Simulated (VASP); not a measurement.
A run of VASP 6.6.1 is set up as follows.

File POSCAR:

```
Ga3SbAs2
1.0
   -2.0606214411      2.0606214411      8.7275847538
    2.0606214411     -2.0606214411      8.7275847538
    2.0606214411      2.0606214411     -8.7275847538
As Ga Sb
2 3 1
Direct
    0.1707568464      0.1707568464      0.0000000000
    0.8292431536      0.8292431536      0.0000000000
    0.7500000000      0.2500000000      0.5000000000
    0.4086565803      0.9086565803      0.5000000000
    0.0913434197      0.5913434197      0.5000000000
    0.5000000000      0.5000000000      0.0000000000
```

The input INCAR.step1:

```
SYSTEM = Ga3SbAs2
ALGO     = Normal         ! electronic algorithm
EDIFF    = 1E-4           ! SCF threshold, eV
ENCUT    = 520            ! plane-wave cutoff, eV
GGA      = PE             ! functional
ISMEAR   = -1             ! smearing method
LASPH    = .TRUE.         ! aspherical terms in the spheres
LCHARG   = .FALSE.        ! write CHGCAR
LREAL    = .FALSE.        ! projectors in reciprocal space
LWAVE    = .TRUE.         ! write WAVECAR
NBANDS   = 36             ! bands
NELM     = 60             ! most SCF steps
PREC     = Accurate       ! precision mode
SIGMA    = 0.02           ! smearing width, eV
```

INCAR.step2

```
SYSTEM = Ga3SbAs2
ALGO     = Normal         ! electronic algorithm
EDIFF    = 1E-6           ! SCF threshold, eV
ENCUT    = 520            ! plane-wave cutoff, eV
ISIF     = 2              ! what is computed and relaxed
ISMEAR   = -1             ! smearing method
ISTART   = 1            
LASPH    = .TRUE.         ! aspherical terms in the spheres
LCHARG   = .TRUE.         ! write CHGCAR
LELF     = .TRUE.         ! ELF
LMIXTAU  = .TRUE.       
LREAL    = .FALSE.        ! projectors in reciprocal space
LVHAR    = .TRUE.       
LWAVE    = .FALSE.        ! write WAVECAR
METAGGA  = R2SCAN         ! meta-GGA
NBANDS   = 36             ! bands
NELM     = 60             ! most SCF steps
PREC     = Accurate       ! precision mode
SIGMA    = 0.02           ! smearing width, eV
```

The input KPOINTS:

```
k-points
0
G
  8 8 8
  0 0 0
```

Potentials or basis: VASP PAW PBE potentials, release 64 (As, Ga_d, Sb).

Command:

```console
$ cat potpaw_PBE.64/As/POTCAR potpaw_PBE.64/Ga_d/POTCAR potpaw_PBE.64/Sb/POTCAR > POTCAR
$ cp INCAR.step1 INCAR
$ mpirun -np 1 vasp_std > vasp.out
$ cp INCAR.step2 INCAR
$ mpirun -np 1 vasp_std > vasp.out
```

(1) What does it give for the band gap on the k mesh?

(2) What does it give for the largest force?

(3) What does it give for the pressure?

Answers

(1) 0.43 eV.

(2) 0.007 eV/Å.

(3) 0.1 GPa.

Caveat: semilocal functionals underestimate gaps, and a narrow one can read as zero; the PAW data sets were made with another functional, which shifts forces and pressure a little; spin-orbit coupling is left out, which moves the levels of the heavy elements.

Time and hardware: the r2SCAN single point behind this (6 atoms in its input) took 94 min of wall time on one MPI rank of Intel Xeon 6975P-C (Granite Rapids). The host was shared with other jobs.
